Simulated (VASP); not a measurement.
Wanted: the native input for a VASP 6.6.1 run.

* Task: single point
* Functional: r2SCAN
* Potentials or basis: VASP PAW PBE potentials, release 64 (Al, Ga_d, N)
* Cutoff: 520 eV
* k mesh: 8 × 8 × 6
* Occupations: gaussian, width 0.02 eV
* Spin: no spin polarisation
* Dipole correction: no
* Further INCAR settings: ALGO = Normal; EDIFF = 1e-06; NBANDS = 21

The system is AlGaN2.

```xyz
4
Lattice="3.3268 0.0000 0.0000 0.0000 3.1615 0.0000 0.0000 0.0000 4.2509" Properties=species:S:1:pos:R:3 pbc="T T T"
Al    1.6634    1.5808    2.1116
Ga    0.0000    0.0000   -0.0162
N     1.6634    0.0000    3.1519
N     0.0000    1.5808    1.1291
```

This cell differs from its parent crystal: uniaxial strain along a: +6.0 %, then relaxed in part.

These files were run (other wordings do the same):

POSCAR

```
AlGaN2
1.0
    3.3268380107      0.0000000000      0.0000000000
    0.0000000000      3.1615375508      0.0000000000
    0.0000000000      0.0000000000      4.2509311092
Al Ga N
1 1 2
Direct
    0.5000000000      0.5000000000      0.4967468769
    0.0000000000      0.0000000000     -0.0038097307
    0.5000000000      0.0000000000      0.7414609359
    0.0000000000      0.5000000000      0.2656019179
```

INCAR.step1

```
SYSTEM = AlGaN2
PREC     = Accurate       ! precision mode
ENCUT    = 520            ! plane-wave cutoff, eV
ISMEAR   = 0              ! smearing method
SIGMA    = 0.02           ! smearing width, eV
LREAL    = .False.        ! projectors in reciprocal space
LASPH    = .True.         ! aspherical terms in the spheres
NELM     = 60             ! most SCF steps
NBANDS   = 21             ! bands
GGA      = PE             ! functional
ALGO     = Normal         ! electronic algorithm
EDIFF    = 1E-4           ! SCF threshold, eV
LWAVE    = .True.         ! write WAVECAR
LCHARG   = .False.        ! write CHGCAR
```

INCAR.step2

```
SYSTEM = AlGaN2
PREC     = Accurate       ! precision mode
ENCUT    = 520            ! plane-wave cutoff, eV
EDIFF    = 1E-6           ! SCF threshold, eV
ISMEAR   = 0              ! smearing method
SIGMA    = 0.02           ! smearing width, eV
LREAL    = .False.        ! projectors in reciprocal space
LASPH    = .True.         ! aspherical terms in the spheres
NELM     = 60             ! most SCF steps
ALGO     = Normal         ! electronic algorithm
ISIF     = 2              ! what is computed and relaxed
LWAVE    = .False.        ! write WAVECAR
LCHARG   = .False.        ! write CHGCAR
METAGGA  = R2SCAN         ! meta-GGA
LMIXTAU  = .True.       
NBANDS   = 21             ! bands
ISTART   = 1
```

KPOINTS

```
Automatic mesh
0
Gamma
  8 8 6
  0 0 0
```

Potentials or basis: VASP PAW PBE potentials, release 64 (Al, Ga_d, N).

Launch:

```bash
$ cat potpaw_PBE.64/Al/POTCAR potpaw_PBE.64/Ga_d/POTCAR potpaw_PBE.64/N/POTCAR > POTCAR
$ cp INCAR.step1 INCAR
$ mpirun -np 1 vasp_std > vasp.out
$ cp INCAR.step2 INCAR
$ mpirun -np 1 vasp_std > vasp.out
```

Results of the run:

The pressure is -5.1 GPa. The largest force is 0.083 eV/Å and the band gap on the k mesh is 3.01 eV, direct.

Caveat: the cell differs from its parent crystal (uniaxial strain along a: +6.0 %, then relaxed in part); the PAW data sets were made with another functional, which shifts forces and pressure a little.

Wall time 4.1 min on 1 thread of Intel(R) Xeon(R) Platinum 8375C CPU @ 2.90GHz (Ice Lake) (shared host), peak memory 0.23 GiB.
